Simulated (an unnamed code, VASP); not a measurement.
# ReS: VASP beside the unnamed code

```xyz
4
Lattice="0.0000 2.4941 2.4941 2.4941 0.0000 2.4941 4.9882 4.9882 0.0000" Properties=species:S:1:pos:R:3 pbc="T T T"
Re    0.0000    2.4941    2.4941
Re    2.4941    4.9882    2.4941
S     2.4941    2.4941    2.4941
S     4.9882    4.9882    2.4941
```

Alike in both runs: task single point; functional PBE; k mesh 14 × 14 × 7; occupations gaussian, width 0.1 eV; collinear spin.

|  | VASP | unnamed code |
| --- | --- | --- |
| version | VASP 6.6.1 | unnamed code |
| potentials or method | VASP PAW PBE potentials, release 64 (Re, S) | scalar-relativistic, plane waves, PAW |
| plane-wave cutoff (eV) | 600 | 420 |
| valence electrons in the cell | 26 | 42 |

|  | VASP | unnamed code | unnamed code less VASP |
| --- | --- | --- | --- |
| gap on the k mesh at the Fermi level (eV) | none | none | - |
| pressure (GPa) | -4.4 | -5.3 | -0.87 |
| net moment per atom (μB) | 0.00 | 0.00 | 0.000 |
| size of the moment on the site where the two differ most (μB) | 0.91 | 0.72 | -0.189 |

Site moments also hang on the region over which each program counts them. A gap of «none» marks a metal or a gap that the smearing closes. With one functional, cell and mesh, what is left measures potentials, basis and numerics. VASP's potentials hold 26 valence electrons a cell and the unnamed code's 42, so a difference there can come from the potentials and not from the codes.

Spin-orbit coupling is off throughout.

Time and hardware:

|  | VASP | unnamed code |
| --- | --- | --- |
| wall time | not given | 44 s |
| run on | 1 core | 1 thread |
| processor | Intel Xeon 8259CL | Intel Xeon at 2.5 GHz (Skylake/Cascade Lake) |
| launch command | `mpirun -np 1 vasp_std > vasp.out` | `dft run input.yaml --threads 1 --pin off --max-ram 2560MiB --backend cpu --events-out ev --progress --plain --runs-dir out` |

Each time is that of a single run on a host shared with other jobs, which can slow it. A run may also have computed things that aren't shown. The unnamed code was a development build.
